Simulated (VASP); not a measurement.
Wanted: the native input for a VASP 6.6.1 run.

- Task: single point
- Functional: PBE
- Potentials or basis: VASP PAW PBE potentials, release 64 (Ni, O)
- Cutoff: 520 eV
- k mesh: 14 × 14 × 14
- Occupations: gaussian, width 0.05 eV
- Spin: no spin polarisation
- Dipole correction: no
- Further INCAR settings: ALGO = Normal; EDIFF = 1e-06; NBANDS = 15

The structure of NiO lies in POSCAR:

```
NiO
1.0
    0.0000000000      2.0934029142      2.0934029142
    2.0934029142      0.0000000000      2.0934029142
    2.0934029142      2.0934029142      0.0000000000
Ni O
1 1
Direct
    0.0000000000      0.0000000000      0.0000000000
    0.5000000000      0.5000000000      0.5000000000
```

This cell differs from its parent crystal: volume scaled by 1.020.

One way to write it, as run:

INCAR

```
PREC     = Accurate       # precision mode
ENCUT    = 520            # plane-wave cutoff, eV
EDIFF    = 1E-6           # SCF threshold, eV
ISMEAR   = 0              # smearing method
SIGMA    = 0.05           # smearing width, eV
LREAL    = F              # projectors in reciprocal space
LASPH    = T              # aspherical terms in the spheres
NELM     = 80             # most SCF steps
ALGO     = Normal         # electronic algorithm
ISIF     = 2              # what is computed and relaxed
LWAVE    = F              # write WAVECAR
LCHARG   = F              # write CHGCAR
GGA      = PE             # functional
NBANDS   = 15             # bands
```

KPOINTS

```
regular mesh
0
Gamma
  14 14 14
```

Potentials or basis: VASP PAW PBE potentials, release 64 (Ni, O).

Run with:

```sh
$ cat potpaw_PBE.64/Ni/POTCAR potpaw_PBE.64/O/POTCAR > POTCAR
$ mpirun -np 1 vasp_std > vasp.out
```

Results of the run:

* Pressure: -3.7 GPa
* Band gap on the k mesh: zero (band 8 reaches 9.03 eV, above the bottom of band 9 at 6.24 eV)

Caveat: the run has no spin polarisation; semilocal functionals often make such compounds metallic where correlation or magnetic order opens a gap, which also shifts bond lengths.

Run time: 16 s on 1 thread of Intel(R) Xeon(R) Platinum 8488C (Sapphire Rapids), on a shared host, peak memory 0.15 GiB.
